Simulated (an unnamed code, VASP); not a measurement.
## Two plane-wave programs on HfN

```xyz
16
Lattice="0.0000 4.5479 4.5479 4.5479 0.0000 4.5479 4.5479 4.5479 0.0000" Properties=species:S:1:pos:R:3 pbc="T T T"
Hf    0.0000    0.0000    0.0000
Hf    2.2739    2.2739    0.0000
Hf    2.2739    0.0000    2.2739
Hf    4.5479    2.2739    2.2739
Hf    0.0000    2.2739    2.2739
Hf    2.2739    4.5479    2.2739
Hf    2.2739    2.2739    4.5479
Hf    4.5479    4.5479    4.5479
N     2.2739    2.2739    2.2739
N     4.5479    4.5479    2.2739
N     4.5479    2.2739    4.5479
N     6.8218    4.5479    4.5479
N     2.2739    4.5479    4.5479
N     4.5479    6.8218    4.5479
N     4.5479    4.5479    6.8218
N     6.8218    6.8218    6.8218
```

Alike in both runs: task single point; functional PBE; k mesh 7 × 7 × 7; occupations methfessel-paxton of order 1, width 0.1 eV; no spin polarisation.

|  | VASP | unnamed code |
| --- | --- | --- |
| version | VASP 6.6.1 | unnamed code |
| potentials or method | VASP PAW PBE potentials, release 64 (Hf_pv, N) | plane-wave PAW DFT |
| plane-wave cutoff (eV) | 520 | 420 |
| valence electrons in the cell | 120 | 248 |

|  | VASP | unnamed code | unnamed code less VASP |
| --- | --- | --- | --- |
| pressure (GPa) | -2.4 | 0.0 | +2.38 |

VASP's potentials hold 120 valence electrons a cell and the unnamed code's 248, so a difference there can come from the potentials and not from the codes.

Spin-orbit coupling is off throughout.

Run times:

- unnamed code: 2.4 s of wall time on 8 threads of an AMD EPYC 9R45 (Zen 5), started by `dft run input.yaml --threads 8 --pin off --max-ram 18841MiB --backend cpu --events-out ev --progress --plain --runs-dir out`.

Each time is that of a single run on a host shared with other jobs, which can slow it. A time includes anything else that the run computed. The unnamed code was a development build. These times show the scale of the cost.
